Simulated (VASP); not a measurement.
# GaH3 (Pm-3m) in VASP: notebook

Runs on GaH3. Level: PBE. Tasks: single point, relaxation of cell and atoms.

Everything below comes from runs of VASP 6.6.1. Logs are shortened: lines on timing, memory, paths and dates and some standing lists are left out, and cuts for length are marked.

## Step 1: The cell of the first run

The structure is cubic, space group Pm-3m (No. 221). The conventional cell has a = 3.016 Å, b = 3.016 Å, c = 3.016 Å, α = 90.00°, β = 90.00°, γ = 90.00°. Ga (site symmetry m-3m) has 12 H at 2.13 Å within 2.8 Å. H (site symmetry 4/mmm) has 4 Ga at 2.13 Å and 8 H at 2.13 Å within 2.8 Å.

## Step 2: Single point, PBE

Contents of INCAR:

```
SYSTEM = GaH3
PREC = Accurate
ENCUT = 520
EDIFF = 1E-6
ISMEAR = 0
SIGMA = 0.1
LREAL = .False.
LASPH = .True.
NELM = 60
ALGO = Normal
ISIF = 2
LWAVE = .False.
LCHARG = .False.
GGA = PE
NBANDS = 16
```

Contents of KPOINTS:

```
Automatic mesh
0
Gamma
  16 16 16
  0 0 0
```

Contents of POSCAR:

```
GaH3
1.0
    3.0164859739      0.0000000000      0.0000000000
    0.0000000000      3.0164859739      0.0000000000
    0.0000000000      0.0000000000      3.0164859739
Ga H
1 3
Direct
    0.0000000000      0.0000000000      0.0000000000
    0.0000000000      0.5000000000      0.5000000000
    0.5000000000      0.0000000000      0.5000000000
    0.5000000000      0.5000000000      0.0000000000
```

Potentials or basis: VASP PAW PBE potentials, release 64 (Ga_d, H).

Launch:

```bash
$ cat potpaw_PBE.64/Ga_d/POTCAR potpaw_PBE.64/H/POTCAR > POTCAR
$ mpirun -np 1 vasp_std > vasp.out
```

OUTCAR:

```text
SYSTEM = GaH3
   PREC = Accurate
   ENCUT = 520
   EDIFF = 1E-6
   ISMEAR = 0
   LREAL = .False.
   LASPH = .True.
   NELM = 60
   ISIF = 2
   GGA = PE

 ion  position               nearest neighbor table
   1  0.000  0.000  0.000-
   2  0.000  0.500  0.500-
   3  0.500  0.000  0.500-
   4  0.500  0.500  0.000-

  LATTYP: Found a simple cubic cell.
 ALAT       =     3.0164859739

  Lattice vectors:

 A1 = (   3.0164859739,   0.0000000000,   0.0000000000)
 A2 = (   0.0000000000,   3.0164859739,   0.0000000000)
 A3 = (   0.0000000000,   0.0000000000,   3.0164859739)

Analysis of symmetry for initial positions (statically):
=====================================================================
 Subroutine PRICEL returns:
 Original cell was already a primitive cell.

 Routine SETGRP: Setting up the symmetry group for a
 simple cubic supercell.

 Subroutine GETGRP returns: Found 48 space group operations
 (whereof 48 operations were pure point group operations)
 out of a pool of 48 trial point group operations.

The static configuration has the point symmetry O_h .

Analysis of symmetry for dynamics (positions and initial velocities):
=====================================================================
 Subroutine PRICEL returns:
 Original cell was already a primitive cell.

 Routine SETGRP: Setting up the symmetry group for a
 simple cubic supercell.

 Subroutine GETGRP returns: Found 48 space group operations
 (whereof 48 operations were pure point group operations)
 out of a pool of 48 trial point group operations.

The dynamic configuration has the point symmetry O_h .

 Subroutine INISYM returns: Found 48 space group operations
 (whereof 48 operations are pure point group operations),
 and found     1 'primitive' translations

----------------------------------------------------------------------------------------

                                     Primitive cell

  volume of cell :      27.4476

  direct lattice vectors                    reciprocal lattice vectors
     3.016485974  0.000000000  0.000000000     0.331511570  0.000000000  0.000000000
     0.000000000  3.016485974  0.000000000     0.000000000  0.331511570  0.000000000
     0.000000000  0.000000000  3.016485974     0.000000000  0.000000000  0.331511570

  length of vectors
     3.016485974  3.016485974  3.016485974     0.331511570  0.331511570  0.331511570

  position of ions in fractional coordinates (direct lattice)
     0.000000000  0.000000000  0.000000000
     0.000000000  0.500000000  0.500000000
     0.500000000  0.000000000  0.500000000
     0.500000000  0.500000000  0.000000000

  ion indices of the primitive-cell ions
   primitive index   ion index
                 1           1
                 2           2
                 3           3
                 4           4

----------------------------------------------------------------------------------------

 KPOINTS: Automatic mesh

Automatic generation of k-mesh.
 Grid dimensions read from file:
 generate k-points for:   16   16   16

 Generating k-lattice:

  Cartesian coordinates                     Fractional coordinates (reciprocal lattice)
     0.020719473  0.000000000  0.000000000     0.062500000  0.000000000  0.000000000
     0.000000000  0.020719473  0.000000000     0.000000000  0.062500000  0.000000000
     0.000000000  0.000000000  0.020719473     0.000000000  0.000000000  0.062500000

  Length of vectors
     0.020719473  0.020719473  0.020719473

  Shift w.r.t. Gamma in fractional coordinates (k-lattice)
     0.000000000  0.000000000  0.000000000

 Subroutine IBZKPT returns following result:
 ===========================================

 Found    165 irreducible k-points:

 Following reciprocal coordinates:
            Coordinates               Weight
  0.000000  0.000000  0.000000      1.000000
  0.062500  0.000000  0.000000      6.000000
  0.125000  0.000000  0.000000      6.000000
  0.187500  0.000000  0.000000      6.000000
  0.250000  0.000000  0.000000      6.000000
  0.312500  0.000000  0.000000      6.000000
[... 16 lines left out ...]
  0.437500  0.125000  0.000000     24.000000
  0.500000  0.125000  0.000000     12.000000
 [... further k-points ...]
   k-points           NKPTS =    165   k-points in BZ     NKDIM =    165   number of bands    NBANDS=     16
   number of dos      NEDOS =    301   number of ions     NIONS =      4
   total plane-waves  NPLWV =  13824
   dimension x,y,z NGX =    24 NGY =   24 NGZ =   24
   dimension x,y,z NGXF=    48 NGYF=   48 NGZF=   48
   ions per type =               1   3
   NGX,Y,Z   is equivalent  to a cutoff of  13.23, 13.23, 13.23 a.u.
   NGXF,Y,Z  is equivalent  to a cutoff of  26.45, 26.45, 26.45 a.u.
 SYSTEM =  GaH3
   PREC   = accura    normal or accurate (medium, high low for compatibility)
   ISTART =      0    job   : 0-new  1-cont  2-samecut
   ICHARG =      2    charge: 1-file 2-atom 10-const
   ISPIN  =      1    spin polarized calculation?
   LNONCOLLINEAR =      F non collinear calculations
   LSORBIT =      F    spin-orbit coupling
   LASPH  =      T    aspherical Exc in radial PAW
   ENCUT  =  520.0 eV  38.22 Ry    6.18 a.u.   5.61  5.61  5.61*2*pi/ulx,y,z
   NELM   =     60;   NELMIN=  2; NELMDL= -5     # of ELM steps
   EDIFF  = 0.1E-05   stopping-criterion for ELM
   LREAL  =      F    real-space projection
   EDIFFG = 0.1E-04   stopping-criterion for IOM
   NSW    =      0    number of steps for IOM
   IBRION =     -1    ionic relax: 0-MD 1-quasi-New 2-CG
   NFREE  =      0    steps in history (QN), initial steepest desc. (CG)
   ISIF   =      2    stress and relaxation
   ISYM   =      2    0-nonsym 1-usesym 2-fastsym
   POTIM  = 0.5000    time-step for ionic-motion
   TEBEG  =    0.0;   TEEND  =   0.0 temperature during run
   PSTRESS=    0.0 pullay stress
   NELECT =      16.0000    total number of electrons
   NUPDOWN=      -1.0000    fix difference up-down
   EMIN   =  10.00;   EMAX   =-10.00  energy-range for DOS
   EFERMI =   0.00;   METHOD = LEGACY
   ISMEAR =     0;   SIGMA  =   0.10  broadening in eV -4-tet -1-fermi 0-gaus
   EFERMI_NEDOS =   21; number of points for ismear=-14 and -15
   IALGO  =     38    algorithm
   IMIX   =      4    mixing-type and parameters
     AMIX     =   0.40;   BMIX     =  1.00
     AMIX_MAG =   1.60;   BMIX_MAG =  1.00
  volume/ion in A,a.u.               =       6.86        46.31
  Fermi-wavevector in a.u.,A,eV,Ry     =   1.367561  2.584316 25.445946  1.870224
  Thomas-Fermi vector in A             =   2.493603
   LORBIT       =      0    0 simple, 1 ext, 2 COOP (PROOUT), +10 PAW based schemes
   GGA     = PE    functional components
   LHFCALC =     F    Hartree Fock is set to
   AEXX    =    0.0000 exact exchange contribution
   IVDW    =     0    specifies the selected vdW correction
   LEPSILON=     F    determine dielectric tensor
   LRPA    =     F    only Hartree local field effects (RPA)
 non-spin polarized calculation
 Gauss-broadening in eV      SIGMA  =   0.10
  energy-cutoff  :      520.00
  volume of cell :       27.45
 maximum number of plane-waves:       756
 NGX is ok and might be reduce to    24

 number of electron      16.0000018 magnetization

 Free energy of the ion-electron system (eV)
  ---------------------------------------------------
  ext. energy  EPLUGINS =         0.00000000
  ---------------------------------------------------
  free energy    TOTEN  =        -9.87758578 eV

  energy without entropy =       -9.87107138  energy(sigma->0) =       -9.87432858

 E-fermi :   4.1862     XC(G=0): -11.0649

 val. band max:        4.1844169313   @ k =   0.3750   0.3750   0.1875
 cond. band min:       4.2212665500   @ k =   0.5000   0.3125   0.2500
 fundamental gap:      0.0368496187
 Fermi energy:         4.1861711795

 k-point     1 :       0.0000    0.0000    0.0000
  band No.  band energies     occupation
      1     -10.7321      2.00000
      2     -10.7321      2.00000
      3     -10.4492      2.00000
      4     -10.4492      2.00000
      5     -10.4492      2.00000
      6      -8.3820      2.00000
[... 8 lines left out ...]
     15      25.6389      0.00000
     16      25.6389      0.00000

 k-point     2 :       0.0625    0.0000    0.0000
  band No.  band energies     occupation
      1     -10.7304      2.00000
      2     -10.7251      2.00000
      3     -10.4523      2.00000
      4     -10.4523      2.00000
      5     -10.4490      2.00000
      6      -8.3184      2.00000
[... 8 lines left out ...]
     15      24.6887      0.00000
     16      24.6887      0.00000

 k-point     3 :       0.1250    0.0000    0.0000
  band No.  band energies     occupation
      1     -10.7255      2.00000
      2     -10.7055      2.00000
      3     -10.4608      2.00000
      4     -10.4608      2.00000
      5     -10.4483      2.00000
      6      -8.1267      2.00000
[... 8 lines left out ...]
     15      22.9957      0.00000
     16      22.9957      0.00000

 k-point     4 :       0.1875    0.0000    0.0000
  band No.  band energies     occupation
      1     -10.7183      2.00000
      2     -10.6772      2.00000
      3     -10.4736      2.00000
      4     -10.4736      2.00000
      5     -10.4473      2.00000
      6      -7.8055      2.00000
[... 8 lines left out ...]
     15      21.3383      0.00000
     16      21.3383      0.00000

 k-point     5 :       0.2500    0.0000    0.0000
  band No.  band energies     occupation
      1     -10.7097      2.00000
      2     -10.6453      2.00000
      3     -10.4886      2.00000
      4     -10.4886      2.00000
      5     -10.4461      2.00000
      6      -7.3536      2.00000
[... 8 lines left out ...]
     15      19.7982      0.00000
     16      20.3846      0.00000

 k-point     6 :       0.3125    0.0000    0.0000
  band No.  band energies     occupation
      1     -10.7011      2.00000
      2     -10.6147      2.00000
      3     -10.5035      2.00000
      4     -10.5035      2.00000
      5     -10.4449      2.00000
      6      -6.7709      2.00000
[... 8 lines left out ...]
     15      18.4106      0.00000
     16      20.9000      0.00000

 k-point     7 :       0.3750    0.0000    0.0000
  band No.  band energies     occupation
      1     -10.6939      2.00000
      2     -10.5896      2.00000
      3     -10.5161      2.00000
      4     -10.5161      2.00000
      5     -10.4438      2.00000
      6      -6.0589      2.00000
[... 8 lines left out ...]
     15      17.2253      0.00000
     16      21.7917      0.00000

 k-point     8 :       0.4375    0.0000    0.0000
  band No.  band energies     occupation
      1     -10.6890      2.00000
      2     -10.5732      2.00000
      3     -10.5245      2.00000
      4     -10.5245      2.00000
      5     -10.4431      2.00000
      6      -5.2211      2.00000
[... 8 lines left out ...]
     15      16.3512      0.00000
     16      22.4570      0.00000

 k-point     9 :       0.5000    0.0000    0.0000
  band No.  band energies     occupation
      1     -10.6873      2.00000
      2     -10.5675      2.00000
      3     -10.5274      2.00000
      4     -10.5274      2.00000
      5     -10.4429      2.00000
      6      -4.3582      2.00000
[... 8 lines left out ...]
     15      16.0061      0.00000
     16      22.6840      0.00000
[... 172 lines left out ...]
 k-point    19 :       0.1875    0.1250    0.0000
  band No.  band energies     occupation
      1     -10.7005      2.00000
      2     -10.6596      2.00000
      3     -10.4920      2.00000
      4     -10.4725      2.00000
      5     -10.4586      2.00000
      6      -7.5484      2.00000
[... 8 lines left out ...]
     15      21.5776      0.00000
     16      22.3271      0.00000

 k-point    20 :       0.2500    0.1250    0.0000
  band No.  band energies     occupation
      1     -10.6913      2.00000
      2     -10.6267      2.00000
      3     -10.5107      2.00000
      4     -10.4873      2.00000
      5     -10.4572      2.00000
      6      -7.0964      2.00000
[... 8 lines left out ...]
     15      20.0386      0.00000
     16      22.4271      0.00000

 k-point    21 :       0.3125    0.1250    0.0000
  band No.  band energies     occupation
      1     -10.6826      2.00000
      2     -10.5947      2.00000
      3     -10.5290      2.00000
      4     -10.5021      2.00000
      5     -10.4559      2.00000
      6      -6.5146      2.00000
[... 8 lines left out ...]
     15      19.6667      0.00000
     16      22.2401      0.00000

 k-point    22 :       0.3750    0.1250    0.0000
  band No.  band energies     occupation
      1     -10.6752      2.00000
      2     -10.5682      2.00000
      3     -10.5444      2.00000
      4     -10.5146      2.00000
      5     -10.4548      2.00000
      6      -5.8043      2.00000
[... 8 lines left out ...]
     15      19.5674      0.00000
     16      21.9666      0.00000

 k-point    23 :       0.4375    0.1250    0.0000
  band No.  band energies     occupation
      1     -10.6702      2.00000
      2     -10.5546      2.00000
      3     -10.5509      2.00000
      4     -10.5229      2.00000
      5     -10.4540      2.00000
      6      -4.9698      2.00000
[... 8 lines left out ...]
     15      19.1422      0.00000
     16      22.0012      0.00000

 k-point    24 :       0.5000    0.1250    0.0000
  band No.  band energies     occupation
      1     -10.6685      2.00000
      2     -10.5582      2.00000
      3     -10.5449      2.00000
      4     -10.5258      2.00000
      5     -10.4537      2.00000
      6      -4.1233      2.00000
[... 8 lines left out ...]
     15      18.8855      0.00000
     16      22.0551      0.00000

 [... further k-points ...]

------------------------ aborting loop because EDIFF is reached ----------------------------------------

  FORCE on cell =-STRESS in cart. coord.  units (eV):
  Direction    XX          YY          ZZ          XY          YZ          ZX
  --------------------------------------------------------------------------------------
  -------------------------------------------------------------------------------------
  Total       -0.0561768     -0.0561768     -0.0561768     -0.0000000     -0.0000000      0.0000000
  in kB       -3.2791659     -3.2791659     -3.2791659     -0.0000000     -0.0000000      0.0000000
  external PRESSURE =      -3.2791659 kB  Pullay stress =       0.0000000 kB

 VOLUME and BASIS-vectors are now :
 -----------------------------------------------------------------------------
  energy-cutoff  :      520.00
  volume of cell :       27.45
      direct lattice vectors                 reciprocal lattice vectors
     3.016485974  0.000000000  0.000000000     0.331511570  0.000000000  0.000000000
     0.000000000  3.016485974  0.000000000     0.000000000  0.331511570  0.000000000
     0.000000000  0.000000000  3.016485974     0.000000000  0.000000000  0.331511570

 POSITION                                       TOTAL-FORCE (eV/Angst)
 -----------------------------------------------------------------------------------
      0.00000      0.00000      0.00000         0.000000      0.000000      0.000000
      0.00000      1.50824      1.50824         0.000000      0.000000      0.000000
      1.50824      0.00000      1.50824         0.000000      0.000000      0.000000
      1.50824      1.50824      0.00000         0.000000      0.000000      0.000000
 -----------------------------------------------------------------------------------
    total drift:                                0.000000      0.000000      0.000000

  FREE ENERGIE OF THE ION-ELECTRON SYSTEM (eV)
  ---------------------------------------------------
  free  energy   TOTEN  =        -9.8775857780 eV

  energy  without entropy=       -9.8710713826  energy(sigma->0) =       -9.87432858
```

Wall time 50 s (1 thread of AMD EPYC 7R43 (Zen 3), shared host); peak memory 0.15 GiB.

What came out:

```yaml
Free_energy: -9.8776 eV
Pressure: -0.3 GPa
Band_gap_on_the_k_mesh: zero (bands 8 and 9 overlap by 5.19 eV)
```

(Continued in part 2 of 2.)

The gap in the log of VASP goes by the Fermi energy; the results here count the filled bands.